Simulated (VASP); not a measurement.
# MnO (P6_3mc) in VASP: settings compared

The runs below take MnO through single point, with PBE, r2SCAN, PBE+U.

Program: VASP 6.6.1. These are calculated values, not measurements. Logs are shortened: lines on timing, memory, paths and dates and some standing lists are left out, and cuts for length are marked.

**1. The cell of the first run**

Symmetry: P6_3mc, No. 186, hexagonal system. The conventional cell has a = 3.372 Å, b = 3.372 Å, c = 5.386 Å, α = 90.00°, β = 90.00°, γ = 120.00°. Mn (site symmetry 3m) has 4 O at 1.96 to 2.08 Å within 2.6 Å. O (site symmetry 3m) has 4 Mn at 1.96 to 2.08 Å within 2.6 Å.

**2. Single point, PBE**

INCAR reads:

```
SYSTEM = MnO
PREC     = Accurate       ! precision mode
ENCUT    = 520            ! plane-wave cutoff, eV
EDIFF    = 1E-6           ! SCF threshold, eV
ISMEAR   = -1             ! smearing method
SIGMA    = 0.05           ! smearing width, eV
LREAL    = .FALSE.        ! projectors in reciprocal space
LASPH    = .TRUE.         ! aspherical terms in the spheres
NELM     = 80             ! most SCF steps
ALGO     = Normal         ! electronic algorithm
ISIF     = 2              ! what is computed and relaxed
LWAVE    = .FALSE.        ! write WAVECAR
LCHARG   = .FALSE.        ! write CHGCAR
GGA      = PE             ! functional
NBANDS   = 27             ! bands
```

KPOINTS reads:

```
Automatic mesh
0
G
  9 9 5
  0 0 0
```

POSCAR reads:

```
MnO
1.0
    3.3717000000      0.0000000000      0.0000000000
   -1.6858500000      2.9199778500      0.0000000000
    0.0000000000      0.0000000000      5.3855000000
Mn O
2 2
Direct
    0.3333333300      0.6666666700      0.0109600000
    0.6666666700      0.3333333300      0.5109600000
    0.3333333300      0.6666666700      0.3754700000
    0.6666666700      0.3333333300      0.8754700000
```

Potentials or basis: VASP PAW PBE potentials, release 64 (Mn_pv, O).

Started as:

```
> cat potpaw_PBE.64/Mn_pv/POTCAR potpaw_PBE.64/O/POTCAR > POTCAR
> mpirun -np 1 vasp_std > vasp.out
```

OUTCAR:

```text
SYSTEM = MnO
   PREC = Accurate
   ENCUT = 520
   EDIFF = 1E-6
   ISMEAR = -1
   LREAL = .FALSE.
   LASPH = .TRUE.
   NELM = 80
   ISIF = 2
   GGA = PE

 ion  position               nearest neighbor table
   1  0.333  0.667  0.011-   3 1.96   4 2.08   4 2.08   4 2.08
   2  0.667  0.333  0.511-   4 1.96   3 2.08   3 2.08   3 2.08
   3  0.333  0.667  0.375-   1 1.96   2 2.08   2 2.08   2 2.08
   4  0.667  0.333  0.875-   2 1.96   1 2.08   1 2.08   1 2.08

  LATTYP: Found a hexagonal cell.
 ALAT       =     3.3717000000
 C/A-ratio  =     1.5972654744

  Lattice vectors:

 A1 = (   3.3717000000,   0.0000000000,   0.0000000000)
 A2 = (  -1.6858500000,   2.9199778500,   0.0000000000)
 A3 = (   0.0000000000,   0.0000000000,   5.3855000000)

Analysis of symmetry for initial positions (statically):
=====================================================================
 Subroutine PRICEL returns:
 Original cell was already a primitive cell.

 Routine SETGRP: Setting up the symmetry group for a
 hexagonal supercell.

 Subroutine GETGRP returns: Found 12 space group operations
 (whereof  6 operations were pure point group operations)
 out of a pool of 24 trial point group operations.

The static configuration has the point symmetry C_3v.
 The point group associated with its full space group is C_6v.

Analysis of symmetry for dynamics (positions and initial velocities):
=====================================================================
 Subroutine PRICEL returns:
 Original cell was already a primitive cell.

 Routine SETGRP: Setting up the symmetry group for a
 hexagonal supercell.

 Subroutine GETGRP returns: Found 12 space group operations
 (whereof  6 operations were pure point group operations)
 out of a pool of 24 trial point group operations.

The dynamic configuration has the point symmetry C_3v.
 The point group associated with its full space group is C_6v.

 Subroutine INISYM returns: Found 12 space group operations
 (whereof  6 operations are pure point group operations),
 and found     1 'primitive' translations

----------------------------------------------------------------------------------------

                                     Primitive cell

  volume of cell :      53.0218

  direct lattice vectors                    reciprocal lattice vectors
     3.371700000  0.000000000  0.000000000     0.296586292  0.171234176  0.000000000
    -1.685850000  2.919977850  0.000000000     0.000000000  0.342468351  0.000000000
     0.000000000  0.000000000  5.385500000     0.000000000  0.000000000  0.185683781

  length of vectors
     3.371700000  3.371699997  5.385500000     0.342468351  0.342468351  0.185683781

  position of ions in fractional coordinates (direct lattice)
     0.333333330  0.666666670  0.010960000
     0.666666670  0.333333330  0.510960000
     0.333333330  0.666666670  0.375470000
     0.666666670  0.333333330  0.875470000

  ion indices of the primitive-cell ions
   primitive index   ion index
                 1           1
                 2           2
                 3           3
                 4           4

----------------------------------------------------------------------------------------

 KPOINTS: Automatic mesh

Automatic generation of k-mesh.
 Grid dimensions read from file:
 generate k-points for:    9    9    5

 Generating k-lattice:

  Cartesian coordinates                     Fractional coordinates (reciprocal lattice)
     0.032954032  0.019026020  0.000000000     0.111111111 -0.000000000  0.000000000
     0.000000000  0.038052039  0.000000000     0.000000000  0.111111111  0.000000000
     0.000000000  0.000000000  0.037136756     0.000000000  0.000000000  0.200000000

  Length of vectors
     0.038052039  0.038052039  0.037136756

  Shift w.r.t. Gamma in fractional coordinates (k-lattice)
     0.000000000  0.000000000  0.000000000

 Subroutine IBZKPT returns following result:
 ===========================================

 Found     36 irreducible k-points:

 Following reciprocal coordinates:
            Coordinates               Weight
  0.000000  0.000000  0.000000      1.000000
  0.111111 -0.000000  0.000000      6.000000
  0.222222 -0.000000  0.000000      6.000000
  0.333333 -0.000000  0.000000      6.000000
  0.444444 -0.000000  0.000000      6.000000
  0.111111  0.111111  0.000000      6.000000
[... 16 lines left out ...]
  0.333333  0.222222  0.200000     24.000000
  0.333333  0.333333  0.200000      4.000000
 [... further k-points ...]
   k-points           NKPTS =     36   k-points in BZ     NKDIM =     36   number of bands    NBANDS=     27
   number of dos      NEDOS =    301   number of ions     NIONS =      4
   total plane-waves  NPLWV =  31360
   dimension x,y,z NGX =    28 NGY =   28 NGZ =   40
   dimension x,y,z NGXF=    56 NGYF=   56 NGZF=   80
   ions per type =               2   2
   NGX,Y,Z   is equivalent  to a cutoff of  13.81, 13.81, 12.35 a.u.
   NGXF,Y,Z  is equivalent  to a cutoff of  27.61, 27.61, 24.70 a.u.
 SYSTEM =  MnO
   PREC   = accura    normal or accurate (medium, high low for compatibility)
   ISTART =      0    job   : 0-new  1-cont  2-samecut
   ICHARG =      2    charge: 1-file 2-atom 10-const
   ISPIN  =      1    spin polarized calculation?
   LNONCOLLINEAR =      F non collinear calculations
   LSORBIT =      F    spin-orbit coupling
   LASPH  =      T    aspherical Exc in radial PAW
   ENCUT  =  520.0 eV  38.22 Ry    6.18 a.u.   6.27  6.27 10.01*2*pi/ulx,y,z
   NELM   =     80;   NELMIN=  2; NELMDL= -5     # of ELM steps
   EDIFF  = 0.1E-05   stopping-criterion for ELM
   LREAL  =      F    real-space projection
   EDIFFG = 0.1E-04   stopping-criterion for IOM
   NSW    =      0    number of steps for IOM
   IBRION =     -1    ionic relax: 0-MD 1-quasi-New 2-CG
   NFREE  =      0    steps in history (QN), initial steepest desc. (CG)
   ISIF   =      2    stress and relaxation
   ISYM   =      2    0-nonsym 1-usesym 2-fastsym
   POTIM  = 0.5000    time-step for ionic-motion
   TEBEG  =    0.0;   TEEND  =   0.0 temperature during run
   PSTRESS=    0.0 pullay stress
   NELECT =      38.0000    total number of electrons
   NUPDOWN=      -1.0000    fix difference up-down
   EMIN   =  10.00;   EMAX   =-10.00  energy-range for DOS
   EFERMI =   0.00;   METHOD = LEGACY
   ISMEAR =    -1;   SIGMA  =   0.05  broadening in eV -4-tet -1-fermi 0-gaus
   EFERMI_NEDOS =   21; number of points for ismear=-14 and -15
   IALGO  =     38    algorithm
   IMIX   =      4    mixing-type and parameters
     AMIX     =   0.40;   BMIX     =  1.00
     AMIX_MAG =   1.60;   BMIX_MAG =  1.00
  volume/ion in A,a.u.               =      13.26        89.45
  Fermi-wavevector in a.u.,A,eV,Ry     =   1.465046  2.768535 29.202988  2.146359
  Thomas-Fermi vector in A             =   2.580949
   LORBIT       =      0    0 simple, 1 ext, 2 COOP (PROOUT), +10 PAW based schemes
   GGA     = PE    functional components
   LHFCALC =     F    Hartree Fock is set to
   AEXX    =    0.0000 exact exchange contribution
   IVDW    =     0    specifies the selected vdW correction
   LEPSILON=     F    determine dielectric tensor
   LRPA    =     F    only Hartree local field effects (RPA)
 non-spin polarized calculation
  energy-cutoff  :      520.00
  volume of cell :       53.02
 maximum number of plane-waves:      1442
 NGX is ok and might be reduce to    28
   NGX = 13   NGY = 13   NGZ = 21

 number of electron      37.9999997 magnetization

 Free energy of the ion-electron system (eV)
  ---------------------------------------------------
  ext. energy  EPLUGINS =         0.00000000
  ---------------------------------------------------
  free energy    TOTEN  =       -29.45079087 eV

  energy without entropy =      -29.37260663  energy(sigma->0) =      -29.41169875

 E-fermi :   5.1298     XC(G=0): -10.7763

 val. band max:        5.1213694371   @ k =   0.2222  -0.0000   0.0000
 cond. band min:       5.1347642678   @ k =   0.3333   0.2222   0.4000
 fundamental gap:      0.0133948308
 Fermi energy:         5.1298398178

 k-point     1 :       0.0000    0.0000    0.0000
  band No.  band energies     occupation
      1     -43.0706      2.00000
      2     -43.0291      2.00000
      3     -42.8749      2.00000
      4     -42.8749      2.00000
      5     -42.8683      2.00000
      6     -42.8683      2.00000
[... 19 lines left out ...]
     26      10.0777      0.00000
     27      11.7371      0.00000

 k-point     2 :       0.1111   -0.0000    0.0000
  band No.  band energies     occupation
      1     -43.0692      2.00000
      2     -43.0298      2.00000
      3     -42.8778      2.00000
      4     -42.8758      2.00000
      5     -42.8714      2.00000
      6     -42.8688      2.00000
[... 19 lines left out ...]
     26      10.5153      0.00000
     27      11.8159      0.00000

 k-point     3 :       0.2222   -0.0000    0.0000
  band No.  band energies     occupation
      1     -43.0652      2.00000
      2     -43.0321      2.00000
      3     -42.8850      2.00000
      4     -42.8792      2.00000
      5     -42.8780      2.00000
      6     -42.8702      2.00000
[... 19 lines left out ...]
     26      11.5900      0.00000
     27      12.0214      0.00000

 k-point     4 :       0.3333   -0.0000    0.0000
  band No.  band energies     occupation
      1     -43.0596      2.00000
      2     -43.0356      2.00000
      3     -42.8934      2.00000
      4     -42.8880      2.00000
      5     -42.8805      2.00000
      6     -42.8718      2.00000
[... 19 lines left out ...]
     26      12.1886      0.00000
     27      12.6727      0.00000
[... 516 lines left out ...]
      4     -42.8912      2.00000
      5     -42.8826      2.00000
      6     -42.8768      2.00000
[... 19 lines left out ...]
     26      11.5755      0.00000
     27      13.2084      0.00000

 k-point    23 :       0.3333    0.2222    0.2000
  band No.  band energies     occupation
      1     -43.0508      2.00000
      2     -43.0432      2.00000
      3     -42.8948      2.00000
      4     -42.8922      2.00000
      5     -42.8864      2.00000
      6     -42.8795      2.00000
[... 19 lines left out ...]
     26      11.7947      0.00000
     27      12.2560      0.00000

 k-point    24 :       0.3333    0.3333    0.2000
  band No.  band energies     occupation
      1     -43.0468      2.00000
      2     -43.0468      2.00000
      3     -42.8914      2.00000
      4     -42.8913      2.00000
      5     -42.8913      2.00000
      6     -42.8825      2.00000
[... 19 lines left out ...]
     26      12.1579      0.00000
     27      12.1579      0.00000

 [... further k-points ...]

------------------------ aborting loop because EDIFF is reached ----------------------------------------

  FORCE on cell =-STRESS in cart. coord.  units (eV):
  Direction    XX          YY          ZZ          XY          YZ          ZX
  --------------------------------------------------------------------------------------
  -------------------------------------------------------------------------------------
  Total      -10.3267884    -10.3267884     -7.8119538      0.0000000      0.0000000      0.0000000
  in kB     -312.0479609   -312.0479600   -236.0563752      0.0000000      0.0000000      0.0000000
  external PRESSURE =    -286.7174320 kB  Pullay stress =       0.0000000 kB

 VOLUME and BASIS-vectors are now :
 -----------------------------------------------------------------------------
  energy-cutoff  :      520.00
  volume of cell :       53.02
      direct lattice vectors                 reciprocal lattice vectors
     3.371700000  0.000000000  0.000000000     0.296586292  0.171234176  0.000000000
    -1.685850000  2.919977850  0.000000000     0.000000000  0.342468351  0.000000000
     0.000000000  0.000000000  5.385500000     0.000000000  0.000000000  0.185683781

 POSITION                                       TOTAL-FORCE (eV/Angst)
 -----------------------------------------------------------------------------------
     -0.00000      1.94665      0.05903         0.000000      0.000000     -0.333812
      1.68585      0.97333      2.75178        -0.000000     -0.000000     -0.333812
     -0.00000      1.94665      2.02209        -0.000000      0.000000      0.333812
      1.68585      0.97333      4.71484         0.000000     -0.000000      0.333812
 -----------------------------------------------------------------------------------
    total drift:                               -0.000025      0.000014      0.001582

  FREE ENERGIE OF THE ION-ELECTRON SYSTEM (eV)
  ---------------------------------------------------
  free  energy   TOTEN  =       -29.4507908653 eV

  energy  without entropy=      -29.3726066317  energy(sigma->0) =      -29.41169875
```

Run time: 22 s. Hardware: 1 thread of Intel Xeon 6975P-C (Granite Rapids), shared host; peak memory 0.19 GiB.

What came out:

- Free energy: -29.4508 eV
- Pressure: -28.7 GPa
- Largest force: 0.334 eV/Å
- Band gap on the k mesh: zero (bands 19 and 20 overlap by 0.38 eV)

Forces in eV/Å, atoms in the order of the input:
```
Mn   0.000  0.000 -0.334
Mn   0.000  0.000 -0.334
O    0.000  0.000  0.334
O    0.000  0.000  0.334
```

Caveat: the stress differs along the axes, from -31 to -24 GPa; the run has no spin polarisation; semilocal functionals often make such compounds metallic where correlation or magnetic order opens a gap, which also shifts bond lengths.

(Continued in part 2 of 2.)

The gap in the log of VASP goes by the Fermi energy; the results here count the filled bands.